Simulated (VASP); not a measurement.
Set up this calculation in VASP 6.6.1, as the native input.

* Task: single point
* Functional: PBE
* Potentials or basis: VASP PAW PBE potentials, release 64 (Mg)
* Cutoff: 600 eV
* k mesh: 6 × 6 × 2
* Occupations: gaussian, width 0.1 eV
* Spin: no spin polarisation
* Dipole correction: no
* Further INCAR settings: ALGO = Normal; EDIFF = 1e-06; NBANDS = 7

The structure of Mg lies in POSCAR:

```
Mg
1.0
    3.0948326470      0.0000000000      0.0000000000
   -1.5474163235      2.6802036927      0.0000000000
    0.0000000000      0.0000000000     14.9980976599
Mg
1
Direct
    0.0000000000      0.0000000000      0.0000000000
```

This isn't the form of Mg at room conditions, which is hcp.

This cell differs from its parent crystal: atoms taken out.

One way to write it, as run:

INCAR

```
  PREC = Accurate
  ENCUT = 600
  EDIFF = 1E-6
  ISMEAR = 0
  SIGMA = 0.1
  LREAL = F
  LASPH = T
  NELM = 120
  ALGO = Normal
  ISIF = 2
  LWAVE = F
  LCHARG = F
  GGA = PE
  NBANDS = 7
  GGA_COMPAT = F
```

KPOINTS

```
regular mesh
0
Gamma
  6 6 2
```

Potentials or basis: VASP PAW PBE potentials, release 64 (Mg).

Launch:

```sh
$ cat potpaw_PBE.64/Mg/POTCAR > POTCAR
$ mpirun -np 1 vasp_std > vasp.out
```

It gave:

The pressure is -0.1 GPa. The band gap on the k mesh is zero (bands 1 and 2 overlap by 1.87 eV).

Caveat: the k points lie up to 0.39 Å⁻¹ apart, too coarse for converged energies and pressures of a metal; the cell differs from its parent crystal (atoms taken out).

It took 19 s on 1 thread of AMD EPYC 7R13 Processor (Zen 3), with other jobs on the host, peak memory 0.24 GiB.
